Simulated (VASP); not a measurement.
# VN2 (I4/mcm) in VASP: a series of runs

VN2 is run at these levels: PBE; tasks: single point.

Everything below comes from runs of VASP 6.6.1. Logs are shortened: lines on timing, memory, paths and dates and some standing lists are left out, and cuts for length are marked.

### Step 1. The cell of the first run

Symmetry: I4/mcm, No. 140, tetragonal system. Conventional cell: a = 4.522 Å, b = 4.522 Å, c = 4.844 Å, α = 90.00°, β = 90.00°, γ = 90.00°. V (site symmetry 422) has 8 N at 2.19 Å and 2 V at 2.42 Å within 2.9 Å. Within 1.9 Å of N (site symmetry m2m) lie 1 N at 1.45 Å.

### Step 2. Single point, PBE (strain +0.050 along x and y, -0.025 along z)

Input file INCAR:

```
SYSTEM = VN2
ALGO = Normal ; EDIFF = 1E-6
ENCUT = 520 ; GGA = PE
ISIF = 2 ; ISMEAR = 0
LASPH = .True. ; LCHARG = .False.
LREAL = .False. ; LWAVE = .False.
NBANDS = 32 ; NELM = 100
PREC = Accurate ; SIGMA = 0.15
```

Input file KPOINTS:

```
k-points
0
Gamma
  16 16 16
  0 0 0
```

Input file POSCAR:

```
VN2
1.0
   -2.2610164389      2.2610164389      2.4221350486
    2.2610164389     -2.2610164389      2.4221350486
    2.2610164389      2.2610164389     -2.4221350486
V N
2 4
Direct
    0.2500000000      0.2500000000      0.0000000000
    0.7500000000      0.7500000000      0.0000000000
    0.1135731475      0.6135731475      0.7271462950
    0.6135731475      0.8864268525      0.5000000000
    0.8864268525      0.3864268525      0.2728537050
    0.3864268525      0.1135731475      0.5000000000
```

Potentials or basis: VASP PAW PBE potentials, release 64 (V_sv, N).

On the command line:

```console
> cat potpaw_PBE.64/V_sv/POTCAR potpaw_PBE.64/N/POTCAR > POTCAR
> mpirun -np 1 vasp_std > vasp.out
```

OUTCAR:

```text
SYSTEM = VN2
   EDIFF = 1E-6
   ENCUT = 520
   GGA = PE
   ISIF = 2
   ISMEAR = 0
   LASPH = .True.
   LREAL = .False.
   NELM = 100
   PREC = Accurate

 ion  position               nearest neighbor table
   1  0.250  0.250  0.000-   5 2.19   3 2.19   5 2.19   3 2.19   6 2.19   6 2.19   4 2.19   4 2.19
                             2 2.42   2 2.42
   2  0.750  0.750  0.000-   5 2.19   3 2.19   5 2.19   3 2.19   6 2.19   4 2.19   6 2.19   4 2.19
                             1 2.42   1 2.42
   3  0.114  0.614  0.727-   5 1.45   1 2.19   1 2.19   2 2.19   2 2.19
   4  0.614  0.886  0.500-   6 1.45   2 2.19   1 2.19   2 2.19   1 2.19
   5  0.886  0.386  0.273-   3 1.45   2 2.19   1 2.19   2 2.19   1 2.19
   6  0.386  0.114  0.500-   4 1.45   1 2.19   2 2.19   1 2.19   2 2.19

  LATTYP: Found a body centered tetragonal cell.
 ALAT       =     4.5220328778
 C/A-ratio  =     1.0712593712

  Lattice vectors:

 A1 = (  -2.2610164389,   2.2610164389,   2.4221350486)
 A2 = (   2.2610164389,  -2.2610164389,   2.4221350486)
 A3 = (   2.2610164389,   2.2610164389,  -2.4221350486)

Analysis of symmetry for initial positions (statically):
=====================================================================
 Subroutine PRICEL returns:
 Original cell was already a primitive cell.

 Routine SETGRP: Setting up the symmetry group for a
 body centered tetragonal supercell.

 Subroutine GETGRP returns: Found 16 space group operations
 (whereof  8 operations were pure point group operations)
 out of a pool of 16 trial point group operations.

The static configuration has the point symmetry C_4h.
 The point group associated with its full space group is D_4h.

Analysis of symmetry for dynamics (positions and initial velocities):
=====================================================================
 Subroutine PRICEL returns:
 Original cell was already a primitive cell.

 Routine SETGRP: Setting up the symmetry group for a
 body centered tetragonal supercell.

 Subroutine GETGRP returns: Found 16 space group operations
 (whereof  8 operations were pure point group operations)
 out of a pool of 16 trial point group operations.

The dynamic configuration has the point symmetry C_4h.
 The point group associated with its full space group is D_4h.

 Subroutine INISYM returns: Found 16 space group operations
 (whereof  8 operations are pure point group operations),
 and found     1 'primitive' translations

----------------------------------------------------------------------------------------

                                     Primitive cell

  volume of cell :      49.5297

  direct lattice vectors                    reciprocal lattice vectors
    -2.261016439  2.261016439  2.422135049     0.000000000  0.221139480  0.206429448
     2.261016439 -2.261016439  2.422135049     0.221139480  0.000000000  0.206429448
     2.261016439  2.261016439 -2.422135049     0.221139480  0.221139480  0.000000000

  length of vectors
     4.011374935  4.011374935  4.011374935     0.302515762  0.302515762  0.312738452

  position of ions in fractional coordinates (direct lattice)
     0.250000000  0.250000000  0.000000000
     0.750000000  0.750000000  0.000000000
     0.113573147  0.613573147  0.727146295
     0.613573147  0.886426853  0.500000000
     0.886426853  0.386426853  0.272853705
     0.386426853  0.113573147  0.500000000

  ion indices of the primitive-cell ions
   primitive index   ion index
                 1           1
                 2           2
                 3           3
                 4           4
                 5           5
                 6           6

----------------------------------------------------------------------------------------

 KPOINTS: k-points

Automatic generation of k-mesh.
 Grid dimensions read from file:
 generate k-points for:   16   16   16

 Generating k-lattice:

  Cartesian coordinates                     Fractional coordinates (reciprocal lattice)
     0.000000000  0.013821218  0.012901840     0.062500000  0.000000000  0.000000000
     0.013821218  0.000000000  0.012901840     0.000000000  0.062500000  0.000000000
     0.013821218  0.013821218  0.000000000     0.000000000  0.000000000  0.062500000

  Length of vectors
     0.018907235  0.018907235  0.019546153

  Shift w.r.t. Gamma in fractional coordinates (k-lattice)
     0.000000000  0.000000000  0.000000000

 Subroutine IBZKPT returns following result:
 ===========================================

 Found    349 irreducible k-points:

 Following reciprocal coordinates:
            Coordinates               Weight
  0.000000  0.000000  0.000000      1.000000
  0.062500 -0.000000  0.000000      8.000000
  0.125000 -0.000000  0.000000      8.000000
  0.187500 -0.000000  0.000000      8.000000
  0.250000 -0.000000  0.000000      8.000000
  0.312500 -0.000000  0.000000      8.000000
[... 16 lines left out ...]
 -0.125000  0.062500 -0.000000     16.000000
 -0.062500  0.062500  0.000000      4.000000
 [... further k-points ...]
   k-points           NKPTS =    349   k-points in BZ     NKDIM =    349   number of bands    NBANDS=     32
   number of dos      NEDOS =    301   number of ions     NIONS =      6
   total plane-waves  NPLWV =  27000
   dimension x,y,z NGX =    30 NGY =   30 NGZ =   30
   dimension x,y,z NGXF=    60 NGYF=   60 NGZF=   60
   ions per type =               2   4
   NGX,Y,Z   is equivalent  to a cutoff of  12.43, 12.43, 12.43 a.u.
   NGXF,Y,Z  is equivalent  to a cutoff of  24.87, 24.87, 24.87 a.u.
 SYSTEM =  VN2
   PREC   = accura    normal or accurate (medium, high low for compatibility)
   ISTART =      0    job   : 0-new  1-cont  2-samecut
   ICHARG =      2    charge: 1-file 2-atom 10-const
   ISPIN  =      1    spin polarized calculation?
   LNONCOLLINEAR =      F non collinear calculations
   LSORBIT =      F    spin-orbit coupling
   LASPH  =      T    aspherical Exc in radial PAW
   ENCUT  =  520.0 eV  38.22 Ry    6.18 a.u.   7.46  7.46  7.46*2*pi/ulx,y,z
   NELM   =    100;   NELMIN=  2; NELMDL= -5     # of ELM steps
   EDIFF  = 0.1E-05   stopping-criterion for ELM
   LREAL  =      F    real-space projection
   EDIFFG = 0.1E-04   stopping-criterion for IOM
   NSW    =      0    number of steps for IOM
   IBRION =     -1    ionic relax: 0-MD 1-quasi-New 2-CG
   NFREE  =      0    steps in history (QN), initial steepest desc. (CG)
   ISIF   =      2    stress and relaxation
   ISYM   =      2    0-nonsym 1-usesym 2-fastsym
   POTIM  = 0.5000    time-step for ionic-motion
   TEBEG  =    0.0;   TEEND  =   0.0 temperature during run
   PSTRESS=    0.0 pullay stress
   NELECT =      46.0000    total number of electrons
   NUPDOWN=      -1.0000    fix difference up-down
   EMIN   =  10.00;   EMAX   =-10.00  energy-range for DOS
   EFERMI =   0.00;   METHOD = LEGACY
   ISMEAR =     0;   SIGMA  =   0.15  broadening in eV -4-tet -1-fermi 0-gaus
   EFERMI_NEDOS =   21; number of points for ismear=-14 and -15
   IALGO  =     38    algorithm
   IMIX   =      4    mixing-type and parameters
     AMIX     =   0.40;   BMIX     =  1.00
     AMIX_MAG =   1.60;   BMIX_MAG =  1.00
  volume/ion in A,a.u.               =       8.25        55.71
  Fermi-wavevector in a.u.,A,eV,Ry     =   1.597247  3.018360 34.711172  2.551199
  Thomas-Fermi vector in A             =   2.694883
   LORBIT       =      0    0 simple, 1 ext, 2 COOP (PROOUT), +10 PAW based schemes
   GGA     = PE    functional components
   LHFCALC =     F    Hartree Fock is set to
   AEXX    =    0.0000 exact exchange contribution
   IVDW    =     0    specifies the selected vdW correction
   LEPSILON=     F    determine dielectric tensor
   LRPA    =     F    only Hartree local field effects (RPA)
 non-spin polarized calculation
 Gauss-broadening in eV      SIGMA  =   0.15
  energy-cutoff  :      520.00
  volume of cell :       49.53
 maximum number of plane-waves:      1362
 NGX is ok and might be reduce to    30
   NGX = 15   NGY = 15   NGZ = 15

 number of electron      46.0000000 magnetization

 Free energy of the ion-electron system (eV)
  ---------------------------------------------------
  ext. energy  EPLUGINS =         0.00000000
  ---------------------------------------------------
  free energy    TOTEN  =       -52.80003203 eV

  energy without entropy =      -52.78130832  energy(sigma->0) =      -52.79067017

 E-fermi :  10.0698     XC(G=0): -13.2544

 val. band max:       10.0668353618   @ k =   0.3750   0.1250   0.1250
 cond. band min:      10.0767135109   @ k =   0.3125   0.2500   0.0000
 fundamental gap:      0.0098781491
 Fermi energy:        10.0698305405

 k-point     1 :       0.0000    0.0000    0.0000
  band No.  band energies     occupation
      1     -55.3967      2.00000
      2     -55.2083      2.00000
      3     -29.5539      2.00000
      4     -29.2370      2.00000
      5     -29.2370      2.00000
      6     -29.1678      2.00000
[... 24 lines left out ...]
     31      12.1785      0.00000
     32      14.3975      0.00000

 k-point     2 :       0.0625   -0.0000    0.0000
  band No.  band energies     occupation
      1     -55.3949      2.00000
      2     -55.2101      2.00000
      3     -29.5443      2.00000
      4     -29.2368      2.00000
      5     -29.2366      2.00000
      6     -29.1688      2.00000
[... 24 lines left out ...]
     31      12.2391      0.00000
     32      14.3424      0.00000
[... 733 lines left out ...]
     31      12.4337      0.00000
     32      14.1932      0.00000

 k-point    24 :      -0.0625    0.0625    0.0000
  band No.  band energies     occupation
      1     -55.3964      2.00000
      2     -55.2085      2.00000
      3     -29.5546      2.00000
      4     -29.2414      2.00000
      5     -29.2366      2.00000
      6     -29.1682      2.00000
[... 24 lines left out ...]
     31      12.2582      0.00000
     32      14.3197      0.00000

 [... further k-points ...]

------------------------ aborting loop because EDIFF is reached ----------------------------------------

  FORCE on cell =-STRESS in cart. coord.  units (eV):
  Direction    XX          YY          ZZ          XY          YZ          ZX
  --------------------------------------------------------------------------------------
  -------------------------------------------------------------------------------------
  Total      -11.1459539    -11.1459539      2.5494976      0.0000000     -0.0000000      0.0000000
  in kB     -360.5471257   -360.5471257     82.4706460      0.0000000     -0.0000000      0.0000000
  external PRESSURE =    -212.8745352 kB  Pullay stress =       0.0000000 kB

 VOLUME and BASIS-vectors are now :
 -----------------------------------------------------------------------------
  energy-cutoff  :      520.00
  volume of cell :       49.53
      direct lattice vectors                 reciprocal lattice vectors
    -2.261016439  2.261016439  2.422135049     0.000000000  0.221139480  0.206429448
     2.261016439 -2.261016439  2.422135049     0.221139480  0.000000000  0.206429448
     2.261016439  2.261016439 -2.422135049     0.221139480  0.221139480  0.000000000

 POSITION                                       TOTAL-FORCE (eV/Angst)
 -----------------------------------------------------------------------------------
      0.00000      0.00000      1.21107         0.000000     -0.000000     -0.000000
      0.00000      0.00000      3.63320         0.000000     -0.000000     -0.000000
      2.77460      0.51358      0.00000        -0.433322     -0.433322     -0.000000
      1.74743      0.51358      2.42214         0.433322     -0.433322      0.000000
     -0.51358      1.74743      2.42214         0.433322      0.433322      0.000000
      0.51358      1.74743      0.00000        -0.433322      0.433322     -0.000000
 -----------------------------------------------------------------------------------
    total drift:                                0.000000     -0.000000      0.000000

  FREE ENERGIE OF THE ION-ELECTRON SYSTEM (eV)
  ---------------------------------------------------
  free  energy   TOTEN  =       -52.8000320282 eV

  energy  without entropy=      -52.7813083207  energy(sigma->0) =      -52.79067017
```

Wall time 17 min (1 thread of Intel Xeon 8259CL, shared host); peak memory 0.51 GiB.

Results:

```
Free energy            : -52.8000 eV
Pressure               : -21.3 GPa
Largest force          : 0.613 eV/Å
Band gap on the k mesh : zero (bands 23 and 24 overlap by 0.34 eV)
```

Forces on the atoms (eV/Å):
```
V    0.000  0.000  0.000
V    0.000  0.000  0.000
N   -0.433 -0.433  0.000
N    0.433 -0.433  0.000
N    0.433  0.433  0.000
N   -0.433  0.433  0.000
```

Caveat: the cell differs from its parent crystal (strain +0.050 along x and y, -0.025 along z); the cell stands under tension; the run has no spin polarisation.

### Step 3. Single point, PBE (strain +0.025 along x and y, +0.025 along z)

Input file INCAR:

```
SYSTEM = VN2
  PREC = Accurate
  ENCUT = 520
  EDIFF = 1E-7
  ISMEAR = 0
  SIGMA = 0.15
  LREAL = .FALSE.
  LASPH = .TRUE.
  NELM = 100
  ALGO = Normal
  ISIF = 2
  LWAVE = .FALSE.
  LCHARG = .FALSE.
  GGA = PE
  NBANDS = 32
```

Input file KPOINTS:

```
regular mesh
0
G
  16 16 16
  0 0 0
```

Edit POSCAR of step 2 so:

```diff
@@ -2,5 +2,5 @@
 1.0
-   -2.2610164389      2.2610164389      2.4221350486
-    2.2610164389     -2.2610164389      2.4221350486
-    2.2610164389      2.2610164389     -2.4221350486
+   -2.2071827141      2.2071827141      2.5463471024
+    2.2071827141     -2.2071827141      2.5463471024
+    2.2071827141      2.2071827141     -2.5463471024
 V N
```

Potentials or basis: VASP PAW PBE potentials, release 64 (V_sv, N).

On the command line:

```console
> cat potpaw_PBE.64/V_sv/POTCAR potpaw_PBE.64/N/POTCAR > POTCAR
> mpirun -np 1 vasp_std > vasp.out
```

It took 11 min on 1 thread of Intel Xeon 8259CL, shared host; peak memory 0.51 GiB.

It converged, with:

| Quantity | Value |
| --- | --- |
| Free energy | -53.1359 eV |
| Pressure | -20.1 GPa |
| Largest force | 0.487 eV/Å |
| Band gap on the k mesh | zero (bands 23 and 24 overlap by 0.36 eV) |

Forces on the atoms (eV/Å):
```
V    0.000  0.000  0.000
V    0.000  0.000  0.000
N   -0.345 -0.345  0.000
N    0.345 -0.345  0.000
N    0.345  0.345  0.000
N   -0.345  0.345  0.000
```

Stress tensor (GPa, compression positive):
```
-21.40   0.00   0.00
  0.00 -21.40   0.00
  0.00   0.00 -17.63
```

Levels at points of the mesh, in eV from the Fermi level:
```tsv
k point	band 19	band 20	band 21	band 22	band 23	band 24	band 25	band 26	band 27	band 28
(0.00, 0.00, 0.00)	-3.05	-2.59	-2.37	-2.30	-2.30	0.70	0.91	0.91	1.14	1.76
(0.50, 0.00, 0.00)	-3.05	-3.05	-2.78	-2.78	0.16	0.16	0.66	0.66	0.95	0.95
(0.50, 0.50, 0.00)	-4.38	-4.20	-2.44	-2.31	-1.19	-0.02	0.78	1.01	1.63	1.90
(0.50, 0.50, 0.50)	-4.24	-1.82	-1.82	-0.18	-0.15	-0.05	-0.05	0.05	1.69	1.69
```

Caveat: the cell differs from its parent crystal (strain +0.025 along x and y, +0.025 along z); the cell stands under tension; the run has no spin polarisation.
